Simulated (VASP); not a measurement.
Set up this calculation in VASP 6.6.1, as the native input.

| Property | Result |
| --- | --- |
| Task | single point |
| Functional | PBE |
| Potentials or basis | VASP PAW PBE potentials, release 64 (Mn_pv) |
| Cutoff | 500 eV |
| k mesh | 6 × 6 × 6 |
| Occupations | fermi-dirac, width 0.1 eV |
| Spin | collinear spin, antiferromagnetic start |
| Starting moments | [1.509, -1.509] μB |
| Dipole correction | no |
| Further INCAR settings | ALGO = Normal; EDIFF = 1e-06; NBANDS = 24 |

The structure of Mn lies in POSCAR:

```
Mn
1.0
    0.0000000000      2.4757615563      2.4757615563
    2.4757615563      0.0000000000      2.4757615563
    2.4757615563      2.4757615563      0.0000000000
Mn
2
Direct
    0.1250000000      0.1250000000      0.1250000000
    0.8750000000      0.8750000000      0.8750000000
```

This isn't the form of Mn at room conditions, which is a 58-atom cubic cell.

These files were run (other wordings do the same):

INCAR

```
ALGO = Normal
EDIFF = 1E-6
ENCUT = 500
GGA = PE
GGA_COMPAT = F
ISIF = 2
ISMEAR = -1
ISPIN = 2
LASPH = T
LCHARG = T
LELF = T
LMAXMIX = 4
LORBIT = 11
LREAL = F
LVHAR = T
LWAVE = F
MAGMOM = 1.509 -1.509
NBANDS = 24
NELM = 200
PREC = Accurate
SIGMA = 0.1
```

KPOINTS

```
k-points
0
Gamma
  6 6 6
```

Potentials or basis: VASP PAW PBE potentials, release 64 (Mn_pv).

Launch:

```sh
$ cat potpaw_PBE.64/Mn_pv/POTCAR > POTCAR
$ mpirun -np 1 vasp_std > vasp.out
```

It gave:

```yaml
Pressure: 8.9 GPa
Band_gap_on_the_k_mesh: zero (filled and empty bands overlap)
Net_moment: 0.00 μB per cell
Site_moments: Mn +1.67, -1.67 μB
Valence_electrons_inside_the_program's_atomic_spheres: Mn 12.04
```

Caveat: the k points lie up to 0.37 Å⁻¹ apart; the antiferromagnetic order is the one typed at the start, and another may lie lower.

Wall time 76 s on 1 thread of Intel Xeon 8481C, with other jobs on the host, peak memory 0.17 GiB.
